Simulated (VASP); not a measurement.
# TiN (Fm-3m) in VASP: single point with r2SCAN+U

Aim: the single point of TiN with r2SCAN+U.

Program: VASP 6.6.1. These are calculated values, not measurements. Logs are shortened: lines on timing, memory, paths and dates and some standing lists are left out, and cuts for length are marked.

**1. The cell of the first run**

It takes space group Fm-3m (No. 225, cubic). Conventional cell: a = 4.225 Å, b = 4.225 Å, c = 4.225 Å, α = 90.00°, β = 90.00°, γ = 90.00°. Within 2.8 Å of Ti (site symmetry m-3m) lie 6 N at 2.11 Å. Within 2.8 Å of N (site symmetry m-3m) lie 6 Ti at 2.11 Å.

**2. Single point, r2SCAN+U, collinear spin**

Contents of POSCAR:

```
TiN
1.0
    0.0000000000      2.1125000000      2.1125000000
    2.1125000000      0.0000000000      2.1125000000
    2.1125000000      2.1125000000      0.0000000000
Ti N
1 1
Direct
    0.0000000000      0.0000000000      0.0000000000
    0.5000000000      0.5000000000      0.5000000000
```

Contents of INCAR.step1:

```
SYSTEM = TiN
PREC = Accurate
ENCUT = 1460
ISMEAR = 0
SIGMA = 0.03
LREAL = .False.
LASPH = .True.
NELM = 200
ISPIN = 2
MAGMOM = 1 0
LMAXMIX = 4
LDAU = .True.
LDAUTYPE = 2
LDAUL = 2 -1
LDAUU = 3 0
LDAUJ = 0 0
NBANDS = 20
GGA = PE
ALGO = Normal
EDIFF = 1E-5
LWAVE = .True.
LCHARG = .False.
GGA_COMPAT = .False.
```

Contents of INCAR.step2:

```
SYSTEM = TiN
PREC = Accurate
ENCUT = 1460
EDIFF = 1E-6
ISMEAR = 0
SIGMA = 0.03
LREAL = .False.
LASPH = .True.
NELM = 200
ALGO = Normal
ISIF = 2
LWAVE = .False.
LCHARG = .False.
ISPIN = 2
MAGMOM = 1 0
LORBIT = 11
LMAXMIX = 4
LDAU = .True.
LDAUTYPE = 2
LDAUL = 2 -1
LDAUU = 3 0
LDAUJ = 0 0
LDAUPRINT = 1
METAGGA = R2SCAN
LMIXTAU = .True.
NBANDS = 20
ISTART = 1
GGA_COMPAT = .False.
```

Contents of KPOINTS:

```
Automatic mesh
0
Gamma
  8 8 8
  0 0 0
```

Potentials or basis: VASP PAW PBE potentials, release 64 (Ti_sv, N_h).

Started as:

```console
> cat potpaw_PBE.64/Ti_sv/POTCAR potpaw_PBE.64/N_h/POTCAR > POTCAR
> cp INCAR.step1 INCAR
> mpirun -np 1 vasp_std > vasp.out
> cp INCAR.step2 INCAR
> mpirun -np 1 vasp_std > vasp.out
```

OUTCAR:

```text
SYSTEM = TiN
   PREC = Accurate
   ENCUT = 1460
   EDIFF = 1E-6
   ISMEAR = 0
   LREAL = .False.
   LASPH = .True.
   NELM = 200
   ISIF = 2
   ISPIN = 2
   LORBIT = 11
   METAGGA = R2SCAN
   ISTART = 1

 ion  position               nearest neighbor table
   1  0.000  0.000  0.000-   2 2.11   2 2.11   2 2.11   2 2.11   2 2.11   2 2.11
   2  0.500  0.500  0.500-   1 2.11   1 2.11   1 2.11   1 2.11   1 2.11   1 2.11

  LATTYP: Found a face centered cubic cell.
 ALAT       =     4.2250000000

  Lattice vectors:

 A1 = (   0.0000000000,   2.1125000000,   2.1125000000)
 A2 = (   2.1125000000,   0.0000000000,   2.1125000000)
 A3 = (   2.1125000000,   2.1125000000,   0.0000000000)

Analysis of symmetry for initial positions (statically):
=====================================================================
 Subroutine PRICEL returns:
 Original cell was already a primitive cell.

 Routine SETGRP: Setting up the symmetry group for a
 face centered cubic supercell.

 Subroutine GETGRP returns: Found 48 space group operations
 (whereof 48 operations were pure point group operations)
 out of a pool of 48 trial point group operations.

The static configuration has the point symmetry O_h .

Analysis of symmetry for dynamics (positions and initial velocities):
=====================================================================
 Subroutine PRICEL returns:
 Original cell was already a primitive cell.

 Routine SETGRP: Setting up the symmetry group for a
 face centered cubic supercell.

 Subroutine GETGRP returns: Found 48 space group operations
 (whereof 48 operations were pure point group operations)
 out of a pool of 48 trial point group operations.

The dynamic configuration has the point symmetry O_h .

Analysis of structural, dynamic, and magnetic symmetry:
=====================================================================
 Subroutine PRICEL returns:
 Original cell was already a primitive cell.

 Routine SETGRP: Setting up the symmetry group for a
 face centered cubic supercell.

 Subroutine GETGRP returns: Found 48 space group operations
 (whereof 48 operations were pure point group operations)
 out of a pool of 48 trial point group operations.

The overall configuration has the point symmetry O_h .

 Subroutine INISYM returns: Found 48 space group operations
 (whereof 48 operations are pure point group operations),
 and found     1 'primitive' translations

----------------------------------------------------------------------------------------

                                     Primitive cell

  volume of cell :      18.8547

  direct lattice vectors                    reciprocal lattice vectors
     0.000000000  2.112500000  2.112500000    -0.236686391  0.236686391  0.236686391
     2.112500000  0.000000000  2.112500000     0.236686391 -0.236686391  0.236686391
     2.112500000  2.112500000  0.000000000     0.236686391  0.236686391 -0.236686391

  length of vectors
     2.987526151  2.987526151  2.987526151     0.409952854  0.409952854  0.409952854

  position of ions in fractional coordinates (direct lattice)
     0.000000000  0.000000000  0.000000000
     0.500000000  0.500000000  0.500000000

  ion indices of the primitive-cell ions
   primitive index   ion index
                 1           1
                 2           2

----------------------------------------------------------------------------------------

 KPOINTS: Automatic mesh

Automatic generation of k-mesh.
 Grid dimensions read from file:
 generate k-points for:    8    8    8

 Generating k-lattice:
[... 62 lines left out ...]
   EDIFF  = 0.1E-05   stopping-criterion for ELM
   LREAL  =      F    real-space projection
   EDIFFG = 0.1E-04   stopping-criterion for IOM
   NSW    =      0    number of steps for IOM
   IBRION =     -1    ionic relax: 0-MD 1-quasi-New 2-CG
   NFREE  =      0    steps in history (QN), initial steepest desc. (CG)
   ISIF   =      2    stress and relaxation
   ISYM   =      2    0-nonsym 1-usesym 2-fastsym
   POTIM  = 0.5000    time-step for ionic-motion
   TEBEG  =    0.0;   TEEND  =   0.0 temperature during run
   PSTRESS=    0.0 pullay stress
   NELECT =      17.0000    total number of electrons
   NUPDOWN=      -1.0000    fix difference up-down
   EMIN   =  10.00;   EMAX   =-10.00  energy-range for DOS
   EFERMI =   0.00;   METHOD = LEGACY
   ISMEAR =     0;   SIGMA  =   0.03  broadening in eV -4-tet -1-fermi 0-gaus
   EFERMI_NEDOS =   21; number of points for ismear=-14 and -15
   IALGO  =     38    algorithm
   IMIX   =      4    mixing-type and parameters
     AMIX     =   0.40;   BMIX     =  1.00
     AMIX_MAG =   1.60;   BMIX_MAG =  1.00
  volume/ion in A,a.u.               =       9.43        63.62
  Fermi-wavevector in a.u.,A,eV,Ry     =   1.581555  2.988706 34.032492  2.501318
  Thomas-Fermi vector in A             =   2.681613
   LORBIT       =     11    0 simple, 1 ext, 2 COOP (PROOUT), +10 PAW based schemes
 LDA+U is selected, type is set to LDAUTYPE =  2
   angular momentum for each species LDAUL =     2   -1
   U (eV)           for each species LDAUU =   3.0  0.0
   J (eV)           for each species LDAUJ =   0.0  0.0
   METAGGA = R2SCAN    functional components
   LHFCALC =     F    Hartree Fock is set to
   AEXX    =    0.0000 exact exchange contribution
   IVDW    =     0    specifies the selected vdW correction
   LEPSILON=     F    determine dielectric tensor
   LRPA    =     F    only Hartree local field effects (RPA)
 spin polarized calculation
 Gauss-broadening in eV      SIGMA  =   0.03
  energy-cutoff  :     1460.00
  volume of cell :       18.85
 maximum number of plane-waves:      2421
 NGX is ok and might be reduce to    40

atom =   1  type =  1  l = 2

 onsite density matrix

spin component  1

  0.2063  0.0000 -0.0000  0.0000 -0.0000
  0.0000  0.2063 -0.0000  0.0000  0.0000
 -0.0000 -0.0000  0.1975 -0.0000 -0.0000
  0.0000  0.0000 -0.0000  0.2063  0.0000
 -0.0000  0.0000 -0.0000  0.0000  0.1975

spin component  2

  0.1588  0.0000 -0.0000  0.0000 -0.0000
  0.0000  0.1588 -0.0000  0.0000  0.0000
 -0.0000 -0.0000  0.1953 -0.0000 -0.0000
  0.0000  0.0000 -0.0000  0.1588  0.0000
 -0.0000  0.0000 -0.0000  0.0000  0.1953

 occupancies and eigenvectors

  o =  0.1588  v =  0.0000  0.0000  0.0000  0.0000  0.0000  1.0000  0.0000  0.0000  0.0000  0.0000      0.0000  0.0000  0.0000  0.0000  0.0000  0.0000  0.0000  0.0000  0.0000  0.0000
  o =  0.1588  v =  0.0000  0.0000  0.0000  0.0000  0.0000  0.0000  0.4322  0.0000 -0.9018  0.0000      0.0000  0.0000  0.0000  0.0000  0.0000  0.0000  0.0000  0.0000  0.0000  0.0000
  o =  0.1588  v =  0.0000  0.0000  0.0000  0.0000  0.0000  0.0000  0.9018  0.0000  0.4322  0.0000      0.0000  0.0000  0.0000  0.0000  0.0000  0.0000  0.0000  0.0000  0.0000  0.0000
  o =  0.1953  v =  0.0000  0.0000  0.0000  0.0000  0.0000  0.0000  0.0000 -0.0035 -0.0000 -1.0000      0.0000  0.0000  0.0000  0.0000  0.0000  0.0000  0.0000  0.0000  0.0000  0.0000
  o =  0.1953  v =  0.0000  0.0000  0.0000  0.0000  0.0000  0.0000  0.0000 -1.0000 -0.0000  0.0035      0.0000  0.0000  0.0000  0.0000  0.0000  0.0000  0.0000  0.0000  0.0000  0.0000
  o =  0.1975  v =  0.0000  0.0000  0.0039 -0.0000  1.0000  0.0000  0.0000  0.0000  0.0000  0.0000      0.0000  0.0000  0.0000  0.0000  0.0000  0.0000  0.0000  0.0000  0.0000  0.0000
  o =  0.1975  v =  0.0000 -0.0000 -1.0000 -0.0000  0.0039  0.0000  0.0000  0.0000  0.0000  0.0000      0.0000  0.0000  0.0000  0.0000  0.0000  0.0000  0.0000  0.0000  0.0000  0.0000
  o =  0.2063  v =  1.0000  0.0000  0.0000  0.0000  0.0000  0.0000  0.0000  0.0000  0.0000  0.0000      0.0000  0.0000  0.0000  0.0000  0.0000  0.0000  0.0000  0.0000  0.0000  0.0000
  o =  0.2063  v =  0.0000 -0.8023  0.0000 -0.5969 -0.0000  0.0000  0.0000  0.0000  0.0000  0.0000      0.0000  0.0000  0.0000  0.0000  0.0000  0.0000  0.0000  0.0000  0.0000  0.0000
  o =  0.2063  v =  0.0000  0.5969  0.0000 -0.8023 -0.0000  0.0000  0.0000  0.0000  0.0000  0.0000      0.0000  0.0000  0.0000  0.0000  0.0000  0.0000  0.0000  0.0000  0.0000  0.0000

 number of electron      17.0000000 magnetization       0.1851441

 Free energy of the ion-electron system (eV)
  ---------------------------------------------------
  ext. energy  EPLUGINS =         0.00000000
  ---------------------------------------------------
  free energy    TOTEN  =       -23.67144025 eV

  energy without entropy =      -23.67111752  energy(sigma->0) =      -23.67127888

 E-fermi :  12.7406     XC(G=0): -13.9538

 val. band max:       12.6561278761   @ k =   0.1250   0.0000   0.0000
 cond. band min:      12.7718617089   @ k =   0.5000   0.2500   0.1250
 fundamental gap:      0.1157338328
 Fermi energy:        12.7406472363

 spin component 1

 k-point     1 :       0.0000    0.0000    0.0000
  band No.  band energies     occupation
      1     -48.6375      1.00000
      2     -23.5457      1.00000
      3     -23.5457      1.00000
      4     -23.5457      1.00000
      5      -6.0332      1.00000
      6       9.9761      1.00000
[... 1097 lines left out ...]
     19      36.7418      0.00000
     20      40.7278      0.00000

 [... further k-points ...]

------------------------ aborting loop because EDIFF is reached ----------------------------------------

  FORCE on cell =-STRESS in cart. coord.  units (eV):
  Direction    XX          YY          ZZ          XY          YZ          ZX
  --------------------------------------------------------------------------------------
  -------------------------------------------------------------------------------------
  Total        1.5254972      1.5254972      1.5254972      0.0000000     -0.0000000     -0.0000000
  in kB      129.6288997    129.6288997    129.6288997      0.0000000     -0.0000000     -0.0000000
  external PRESSURE =     129.6288997 kB  Pullay stress =       0.0000000 kB

 VOLUME and BASIS-vectors are now :
 -----------------------------------------------------------------------------
  energy-cutoff  :     1460.00
  volume of cell :       18.85
      direct lattice vectors                 reciprocal lattice vectors
     0.000000000  2.112500000  2.112500000    -0.236686391  0.236686391  0.236686391
     2.112500000  0.000000000  2.112500000     0.236686391 -0.236686391  0.236686391
     2.112500000  2.112500000  0.000000000     0.236686391  0.236686391 -0.236686391

 POSITION                                       TOTAL-FORCE (eV/Angst)
 -----------------------------------------------------------------------------------
      0.00000      0.00000      0.00000         0.000000     -0.000000      0.000000
      2.11250      2.11250      2.11250        -0.000000      0.000000     -0.000000
 -----------------------------------------------------------------------------------
    total drift:                                0.000000     -0.000000     -0.000000

  FREE ENERGIE OF THE ION-ELECTRON SYSTEM (eV)
  ---------------------------------------------------
  free  energy   TOTEN  =       -23.6714402493 eV

  energy  without entropy=      -23.6711175184  energy(sigma->0) =      -23.67127888

 total charge

# of ion       s       p       d       tot
------------------------------------------
    1        2.190   6.247   1.852  10.290
    2        0.726   1.523   0.000   2.249
--------------------------------------------------
tot          2.916   7.771   1.852  12.539

 magnetization (x)

# of ion       s       p       d       tot
------------------------------------------
    1        0.002   0.001   0.146   0.149
    2        0.000   0.003   0.000   0.003
--------------------------------------------------
tot          0.002   0.004   0.146   0.152
```

Run time: 9.4 min. Hardware: 1 thread of AMD EPYC 7R43 (Zen 3), shared host; peak memory 0.34 GiB.

What came out:

```
Free energy                                           : -23.6714 eV
Pressure                                              : 13.0 GPa
Net moment                                            : 0.19 μB per cell
Site moments                                          : Ti +0.15; N +0.00 μB
Valence electrons inside the program's atomic spheres : Ti 10.29; N 2.25
```

Eigenvalues of the final occupation matrices:
```csv
site,spin,trace,eigenvalues
site 1 d,1,1.01,0.20 0.20 0.21 0.21 0.21
site 1 d,2,0.87,0.16 0.16 0.16 0.20 0.20
```

Caveat: the cell stands under pressure; a moment this small can come from the mesh or the smearing; the PAW data sets were made with another functional, which shifts forces and pressure a little.
